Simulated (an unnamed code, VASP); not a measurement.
One calculation of MnO2, two programs

```xyz
12
Lattice="9.5155 0.0000 0.0000 0.0000 2.8644 0.0000 0.0000 0.0000 4.7061" Properties=species:S:1:pos:R:3 pbc="T T T"
Mn    1.3474    0.7161    0.1915
Mn    3.4104    2.1483    2.5446
Mn    6.1051    0.7161    2.1615
Mn    8.1681    2.1483    4.5146
O     9.1130    0.7161    3.6797
O     5.1603    2.1483    1.3266
O     4.3552    0.7161    3.3795
O     0.4025    2.1483    1.0264
O     2.6558    0.7161    1.6095
O     2.1020    2.1483    3.9625
O     7.4135    0.7161    0.7436
O     6.8597    2.1483    3.0966
```

Alike in both runs: task single point; functional PBE; k mesh 2 × 7 × 4; occupations fermi-dirac, width 0.1 eV; collinear spin; Hubbard terms Mn d U = 3.9 eV.

```csv
,VASP,unnamed code
version,VASP 6.6.1,unnamed code
potentials or method,"VASP PAW PBE potentials, release 64 (Mn_pv, O)","PAW, plane waves, scalar-relativistic"
plane-wave cutoff (eV),520,420
valence electrons in the cell,100,108
```

The unnamed code gave:

| Item | Value |
| --- | --- |
| pressure (GPa) | 1.8 |
| traceless stress, the component that is largest in VASP (GPa) | 7.09 |
| rms of the force components (eV/Å) | 0.626 |
| net moment per atom (μB) | 1.00 |
| size of the moment on the site where the two differ most (μB) | 2.81 |

What did VASP give for the same quantities?

Pressure (GPa): 2.2; traceless stress, the component that is largest in VASP (GPa): 7.21; rms of the force components (eV/Å): 0.653; net moment per atom (μB): 1.00; size of the moment on the site where the two differ most (μB): 3.22.

Site moments also hang on the region over which each program counts them. The programs project onto different local orbitals, so the same U acts differently, and such runs can settle in different states. Atom by atom the forces differ by 0.040 eV/Å (rms over components). VASP's potentials hold 100 valence electrons a cell and the unnamed code's 108, so a difference there can come from the potentials and not from the codes.

Run times:

- unnamed code: 24 s of wall time on 2 threads of an Arm Neoverse V2, started by `dft run input.yaml --threads 2 --pin off --max-ram 5120MiB --backend cpu --events-out ev --progress --plain --runs-dir out`.

Each time is that of a single run on a shared host, so it is rough. A run may also have computed things that aren't shown. The unnamed code was a development build.
